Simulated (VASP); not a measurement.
A run of VASP 6.6.1 is set up as follows.

The input INCAR:

```
SYSTEM = Hf
  PREC = Accurate
  ENCUT = 400
  EDIFF = 1E-6
  ISMEAR = 1
  SIGMA = 0.1
  LREAL = .FALSE.
  LASPH = .TRUE.
  NELM = 120
  ALGO = Normal
  ISIF = 2
  LWAVE = .FALSE.
  LCHARG = .TRUE.
  LDIPOL = .TRUE.
  IDIPOL = 3
  DIPOL = 0.5 0.5 0.436
  LELF = .TRUE.
  LVHAR = .TRUE.
  LVACPOTAV = .TRUE.
  NBANDS = 22
  GGA_COMPAT = .FALSE.
  NELMDL = -8
```

The input KPOINTS:

```
regular mesh
0
G
  12 12 1
  0 0 0
```

File POSCAR:

```
Hf
1.0
    3.0665687483      0.0000000000      0.0000000000
   -1.5332843741      2.6557264385      0.0000000000
    0.0000000000      0.0000000000     21.6279581142
Hf
3
Direct
    0.6666666667      0.3333333333      0.3236551487
    0.3333333333      0.6666666667      0.4325166995
    0.6666666667      0.3333333333      0.5515008661
```

Potentials or basis: VASP PAW LDA potentials, release 64 (Hf_pv).

Launch:

```bash
$ cat potpaw_LDA.64/Hf_pv/POTCAR > POTCAR
$ mpirun -np 1 vasp_std > vasp.out
```

(1) What does it give for the band gap on the k mesh?

(2) Predict the largest force.

## Answers

(1) zero (bands 15 and 16 overlap by 1.02 eV).

(2) 0.674 eV/Å.

Caveat: spin-orbit coupling is left out, which moves the levels of the heavy elements.

The LDA single point behind this (3 atoms in its input) took 2.1 min of wall time on one MPI rank of Intel Xeon 8481C. The host was shared with other jobs.
